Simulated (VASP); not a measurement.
# Lu2Ag (Cmcm) in VASP: single point with PBEsol

Aim: the single point of Lu2Ag with PBEsol.

Everything below comes from runs of VASP 6.6.1. Logs are shortened: lines on timing, memory, paths and dates and some standing lists are left out, and cuts for length are marked.

## 1. The cell of the first run

The typed cell holds 6 atoms: a = 6.049 Å, b = 6.049 Å, c = 6.383 Å, α = 90.00°, β = 90.00°, γ = 119.95°.

## 2. Single point, PBEsol

Input file INCAR:

```
ALGO = Normal
EDIFF = 1E-6
ENCUT = 520
GGA = PS
ISIF = 2
ISMEAR = -1
KPAR = 2
LASPH = T
LCHARG = F
LREAL = F
LWAVE = F
NBANDS = 70
NELM = 60
PREC = Accurate
SIGMA = 0.1
```

Input file KPOINTS:

```
k-points
0
Gamma
  7 7 6
```

Input file POSCAR:

```
Lu2Ag
1.0
    3.0265760000      5.2368930000      0.0000000000
    3.0265760000     -5.2368930000      0.0000000000
    0.0000000000      0.0000000000     -6.3833240000
Lu Ag
4 2
Direct
    0.6667000000      0.3333000000      0.7500000000
    0.3333000000      0.6667000000      0.2500000000
    0.0000000000      0.0000000000      0.0000000000
    0.0000000000      0.0000000000      0.5000000000
    0.3333000000      0.6667000000      0.7500000000
    0.6667000000      0.3333000000      0.2500000000
```

Potentials or basis: VASP PAW PBE potentials, release 64 (Lu, Ag).

Started as:

```console
> cat potpaw_PBE.64/Lu/POTCAR potpaw_PBE.64/Ag/POTCAR > POTCAR
> mpirun -np 2 vasp_std > vasp.out
```

OUTCAR:

```text
EDIFF = 1E-6
   ENCUT = 520
   GGA = PS
   ISIF = 2
   ISMEAR = -1
   LASPH = T
   LREAL = F
   NELM = 60
   PREC = Accurate

 ion  position               nearest neighbor table
   1  0.667  0.333  0.750-   6 3.19   6 3.19   5 3.49   5 3.49   5 3.49
   2  0.333  0.667  0.250-   5 3.19   5 3.19   6 3.49   6 3.49   6 3.49
   3  0.000  0.000  0.000-   4 3.19   4 3.19
   4  0.000  0.000  0.500-   3 3.19   3 3.19
   5  0.333  0.667  0.750-   2 3.19   2 3.19   1 3.49   1 3.49   1 3.49
   6  0.667  0.333  0.250-   1 3.19   1 3.19   2 3.49   2 3.49   2 3.49

  LATTYP: Found a base centered orthorhombic cell.
 ALAT       =     6.0531520000
 B/A-ratio  =     1.7303028240
 C/A-ratio  =     1.0545454666

  Lattice vectors:

 A1 = (   3.0265760000,   5.2368930000,   0.0000000000)
 A2 = (   3.0265760000,  -5.2368930000,   0.0000000000)
 A3 = (   0.0000000000,   0.0000000000,  -6.3833240000)

Analysis of symmetry for initial positions (statically):
=====================================================================
 Subroutine PRICEL returns:
 Original cell was already a primitive cell.

 Routine SETGRP: Setting up the symmetry group for a
 base centered orthorhombic supercell.

 Subroutine GETGRP returns: Found  8 space group operations
 (whereof  4 operations were pure point group operations)
 out of a pool of  8 trial point group operations.

The static configuration has the point symmetry C_2h.
 The point group associated with its full space group is D_2h.

Analysis of symmetry for dynamics (positions and initial velocities):
=====================================================================
 Subroutine PRICEL returns:
 Original cell was already a primitive cell.

 Routine SETGRP: Setting up the symmetry group for a
 base centered orthorhombic supercell.

 Subroutine GETGRP returns: Found  8 space group operations
 (whereof  4 operations were pure point group operations)
 out of a pool of  8 trial point group operations.

The dynamic configuration has the point symmetry C_2h.
 The point group associated with its full space group is D_2h.

 Subroutine INISYM returns: Found  8 space group operations
 (whereof  4 operations are pure point group operations),
 and found     1 'primitive' translations

----------------------------------------------------------------------------------------

                                     Primitive cell

  volume of cell :     202.3495

  direct lattice vectors                    reciprocal lattice vectors
     3.026576000  5.236893000  0.000000000     0.165203187  0.095476459  0.000000000
     3.026576000 -5.236893000  0.000000000     0.165203187 -0.095476459  0.000000000
     0.000000000  0.000000000 -6.383324000     0.000000000  0.000000000 -0.156658193

  length of vectors
     6.048570953  6.048570953  6.383324000     0.190808404  0.190808404  0.156658193

  position of ions in fractional coordinates (direct lattice)
     0.666700000  0.333300000  0.750000000
     0.333300000  0.666700000  0.250000000
     0.000000000  0.000000000  0.000000000
     0.000000000  0.000000000  0.500000000
     0.333300000  0.666700000  0.750000000
     0.666700000  0.333300000  0.250000000

  ion indices of the primitive-cell ions
   primitive index   ion index
                 1           1
                 2           2
                 3           3
                 4           4
                 5           5
                 6           6

----------------------------------------------------------------------------------------

 KPOINTS: k-points

Automatic generation of k-mesh.
 Grid dimensions read from file:
 generate k-points for:    7    7    6

 Generating k-lattice:

  Cartesian coordinates                     Fractional coordinates (reciprocal lattice)
     0.023600455  0.013639494  0.000000000     0.142857143  0.000000000  0.000000000
     0.023600455 -0.013639494  0.000000000     0.000000000  0.142857143  0.000000000
     0.000000000  0.000000000 -0.026109699     0.000000000  0.000000000  0.166666667

  Length of vectors
     0.027258343  0.027258343  0.026109699

  Shift w.r.t. Gamma in fractional coordinates (k-lattice)
     0.000000000  0.000000000  0.000000000

 Subroutine IBZKPT returns following result:
 ===========================================

 Found     64 irreducible k-points:

 Following reciprocal coordinates:
            Coordinates               Weight
  0.000000  0.000000  0.000000      1.000000
  0.142857  0.000000  0.000000      4.000000
  0.285714  0.000000  0.000000      4.000000
  0.428571  0.000000  0.000000      4.000000
  0.142857  0.142857  0.000000      2.000000
  0.285714  0.142857  0.000000      4.000000
[... 16 lines left out ...]
  0.428571  0.142857  0.166667      8.000000
 -0.428571  0.142857  0.166667      8.000000
 [... further k-points ...]
   k-points           NKPTS =     64   k-points in BZ     NKDIM =     64   number of bands    NBANDS=     70
   number of dos      NEDOS =    301   number of ions     NIONS =      6
   total plane-waves  NPLWV = 110592
   dimension x,y,z NGX =    48 NGY =   48 NGZ =   48
   dimension x,y,z NGXF=    96 NGYF=   96 NGZF=   96
   ions per type =               4   2
   NGX,Y,Z   is equivalent  to a cutoff of  13.19, 13.19, 12.50 a.u.
   NGXF,Y,Z  is equivalent  to a cutoff of  26.39, 26.39, 25.00 a.u.
 SYSTEM =  unknown system
   PREC   = accura    normal or accurate (medium, high low for compatibility)
   ISTART =      0    job   : 0-new  1-cont  2-samecut
   ICHARG =      2    charge: 1-file 2-atom 10-const
   ISPIN  =      1    spin polarized calculation?
   LNONCOLLINEAR =      F non collinear calculations
   LSORBIT =      F    spin-orbit coupling
   LASPH  =      T    aspherical Exc in radial PAW
   ENCUT  =  520.0 eV  38.22 Ry    6.18 a.u.  11.25 11.25 11.87*2*pi/ulx,y,z
   NELM   =     60;   NELMIN=  2; NELMDL= -5     # of ELM steps
   EDIFF  = 0.1E-05   stopping-criterion for ELM
   LREAL  =      F    real-space projection
   EDIFFG = 0.1E-04   stopping-criterion for IOM
   NSW    =      0    number of steps for IOM
   IBRION =     -1    ionic relax: 0-MD 1-quasi-New 2-CG
   NFREE  =      0    steps in history (QN), initial steepest desc. (CG)
   ISIF   =      2    stress and relaxation
   ISYM   =      2    0-nonsym 1-usesym 2-fastsym
   POTIM  = 0.5000    time-step for ionic-motion
   TEBEG  =    0.0;   TEEND  =   0.0 temperature during run
   PSTRESS=    0.0 pullay stress
   NELECT =     122.0000    total number of electrons
   NUPDOWN=      -1.0000    fix difference up-down
   EMIN   =  10.00;   EMAX   =-10.00  energy-range for DOS
   EFERMI =   0.00;   METHOD = LEGACY
   ISMEAR =    -1;   SIGMA  =   0.10  broadening in eV -4-tet -1-fermi 0-gaus
   EFERMI_NEDOS =   21; number of points for ismear=-14 and -15
   IALGO  =     38    algorithm
   IMIX   =      4    mixing-type and parameters
     AMIX     =   0.40;   BMIX     =  1.00
     AMIX_MAG =   1.60;   BMIX_MAG =  1.00
  volume/ion in A,a.u.               =      33.72       227.59
  Fermi-wavevector in a.u.,A,eV,Ry     =   1.383017  2.613522 26.024337  1.912735
  Thomas-Fermi vector in A             =   2.507654
   LORBIT       =      0    0 simple, 1 ext, 2 COOP (PROOUT), +10 PAW based schemes
   GGA     = PS    functional components
   LHFCALC =     F    Hartree Fock is set to
   AEXX    =    0.0000 exact exchange contribution
   IVDW    =     0    specifies the selected vdW correction
   LEPSILON=     F    determine dielectric tensor
   LRPA    =     F    only Hartree local field effects (RPA)
 non-spin polarized calculation
  energy-cutoff  :      520.00
  volume of cell :      202.35
 maximum number of plane-waves:      5474
 NGX is ok and might be reduce to    48

 number of electron     122.0000014 magnetization

 Free energy of the ion-electron system (eV)
  ---------------------------------------------------
  ext. energy  EPLUGINS =         0.00000000
  ---------------------------------------------------
  free energy    TOTEN  =       -23.89129705 eV

  energy without entropy =      -23.63292631  energy(sigma->0) =      -23.76211168

 E-fermi :   2.0906     XC(G=0):  -9.7203

 val. band max:        2.0682289911   @ k =   0.4286   0.1429   0.1667
 cond. band min:       2.0924907090   @ k =   0.2857   0.0000   0.0000
 fundamental gap:      0.0242617179
 Fermi energy:         2.0906396525

 k-point     1 :       0.0000    0.0000    0.0000
  band No.  band energies     occupation
      1     -55.4553      2.00000
      2     -55.4552      2.00000
      3     -54.9632      2.00000
      4     -54.9362      2.00000
      5     -26.0476      2.00000
      6     -26.0399      2.00000
[... 62 lines left out ...]
     69       4.2187      0.00000
     70       4.5171      0.00000

 k-point     2 :       0.1429    0.0000    0.0000
  band No.  band energies     occupation
      1     -55.4553      2.00000
      2     -55.4552      2.00000
      3     -54.9632      2.00000
      4     -54.9362      2.00000
      5     -26.0476      2.00000
      6     -26.0402      2.00000
[... 62 lines left out ...]
     69       4.1714      0.00000
     70       4.3685      0.00000

 k-point     3 :       0.2857    0.0000    0.0000
  band No.  band energies     occupation
      1     -55.4553      2.00000
      2     -55.4552      2.00000
      3     -54.9632      2.00000
      4     -54.9362      2.00000
      5     -26.0475      2.00000
      6     -26.0411      2.00000
[... 1522 lines left out ...]
     69       4.0501      0.00000
     70       4.0751      0.00000

 k-point    24 :      -0.4286    0.1429    0.1667
  band No.  band energies     occupation
      1     -55.4553      2.00000
      2     -55.4552      2.00000
      3     -54.9614      2.00000
      4     -54.9381      2.00000
      5     -26.0472      2.00000
      6     -26.0429      2.00000
[... 62 lines left out ...]
     69       4.1359      0.00000
     70       4.1936      0.00000

 [... further k-points ...]

------------------------ aborting loop because EDIFF is reached ----------------------------------------

  FORCE on cell =-STRESS in cart. coord.  units (eV):
  Direction    XX          YY          ZZ          XY          YZ          ZX
  --------------------------------------------------------------------------------------
  -------------------------------------------------------------------------------------
  Total      -15.3642309    -15.3536602     -8.7143670      0.0000000      0.0000000      0.0000000
  in kB     -121.6519964   -121.5682989    -68.9992322      0.0000000      0.0000000      0.0000000
  external PRESSURE =    -104.0731758 kB  Pullay stress =       0.0000000 kB

 VOLUME and BASIS-vectors are now :
 -----------------------------------------------------------------------------
  energy-cutoff  :      520.00
  volume of cell :      202.35
      direct lattice vectors                 reciprocal lattice vectors
     3.026576000  5.236893000  0.000000000     0.165203187  0.095476459  0.000000000
     3.026576000 -5.236893000  0.000000000     0.165203187 -0.095476459  0.000000000
     0.000000000  0.000000000 -6.383324000     0.000000000  0.000000000 -0.156658193

 POSITION                                       TOTAL-FORCE (eV/Angst)
 -----------------------------------------------------------------------------------
      3.02658      1.74598     -4.78749         0.000000     -0.001758     -0.000000
      3.02658     -1.74598     -1.59583         0.000000      0.001758      0.000000
      0.00000      0.00000      0.00000         0.000000      0.000000      0.000000
      0.00000      0.00000     -3.19166        -0.000000      0.000000      0.000000
      3.02658     -1.74598     -4.78749         0.000000     -0.001508      0.000000
      3.02658      1.74598     -1.59583         0.000000      0.001508     -0.000000
 -----------------------------------------------------------------------------------
    total drift:                                0.000000      0.000000     -0.000000

  FREE ENERGIE OF THE ION-ELECTRON SYSTEM (eV)
  ---------------------------------------------------
  free  energy   TOTEN  =       -23.8912970457 eV

  energy  without entropy=      -23.6329263148  energy(sigma->0) =      -23.76211168
```

Run time: 9 min. Hardware: 2 MPI ranks of AMD EPYC 7R43 (Zen 3), shared host; peak memory 0.76 GiB.

Results:

| Quantity | Value |
| --- | --- |
| Free energy | -23.8913 eV |
| Pressure | -10.4 GPa |
| Band gap on the k mesh | zero (bands 61 and 62 overlap by 0.75 eV) |

Caveat: the stress differs along the axes, from -12 to -7 GPa; the PAW data sets were made with another functional, which shifts forces and pressure a little; spin-orbit coupling is left out, which moves the levels of the heavy elements.

The gap in the log of VASP goes by the Fermi energy; the results here count the filled bands.